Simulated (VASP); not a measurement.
Set up this calculation in VASP 6.6.1, as the native input.

```
Task                   : molecular dynamics
Functional             : PBE
Potentials or basis    : VASP PAW PBE potentials, release 64 (Zr_sv, Si, O)
Cutoff                 : 440 eV
k mesh                 : 3 × 3 × 3
Occupations            : gaussian, width 0.1 eV
Spin                   : no spin polarisation
Dipole correction      : no
Further INCAR settings : PREC = Normal; ALGO = Normal; EDIFF = 1e-05; NBANDS = 52; ISYM = 0; MAXMIX = 40; IBRION = 0; POTIM = 1.0; NSW = 20
```

The structure of ZrSiO4 lies in POSCAR:

```
ZrSiO4
1.0
   -3.3355390000      3.3355390000      3.0195570000
    3.3355390000     -3.3355390000      3.0195570000
    3.3355390000      3.3355390000     -3.0195570000
Zr Si O
2 2 8
Direct
    0.8750000000      0.1250000000      0.7500000000
    0.1250000000      0.8750000000      0.2500000000
    0.3750000000      0.6250000000      0.7500000000
    0.6250000000      0.3750000000      0.2500000000
    0.2611900000      0.1953300000      0.0658600000
    0.1953300000      0.6294700000      0.9341400000
    0.6294700000      0.1953300000      0.4341400000
    0.1953300000      0.2611900000      0.5658600000
    0.7388100000      0.8046700000      0.9341400000
    0.8046700000      0.7388100000      0.4341400000
    0.3705300000      0.8046700000      0.5658600000
    0.8046700000      0.3705300000      0.0658600000
```

These files were run (other wordings do the same):

INCAR

```
SYSTEM = ZrSiO4
PREC     = Normal         ! precision mode
ENCUT    = 440            ! plane-wave cutoff, eV
EDIFF    = 1E-5           ! SCF threshold, eV
ISMEAR   = 0              ! smearing method
SIGMA    = 0.1            ! smearing width, eV
LREAL    = .False.        ! projectors in reciprocal space
LASPH    = .True.         ! aspherical terms in the spheres
NELM     = 120            ! most SCF steps
ALGO     = Normal         ! electronic algorithm
ISIF     = 2              ! what is computed and relaxed
LWAVE    = .False.        ! write WAVECAR
LCHARG   = .False.        ! write CHGCAR
GGA      = PE             ! functional
NBANDS   = 52             ! bands
IBRION   = 0              ! ionic algorithm
NSW      = 20             ! ionic steps
POTIM    = 1.0            ! step
TEBEG    = 100.0        
TEEND    = 100.0        
ISYM     = 0            
NELMIN   = 4            
RANDOM_SEED= 52515 0 0    
MDALGO   = 1            
ANDERSEN_PROB= 0.0          
GGA_COMPAT= .False.      
MAXMIX   = 40
```

KPOINTS

```
Automatic mesh
0
Gamma
  3 3 3
  0 0 0
```

Potentials or basis: VASP PAW PBE potentials, release 64 (Zr_sv, Si, O).

Launch:

```bash
$ cat potpaw_PBE.64/Zr_sv/POTCAR potpaw_PBE.64/Si/POTCAR potpaw_PBE.64/O/POTCAR > POTCAR
$ mpirun -np 1 vasp_std > vasp.out
```

Run time: 8.3 min on 1 thread of Intel Xeon 8259CL, with other jobs on the host, peak memory 0.29 GiB.
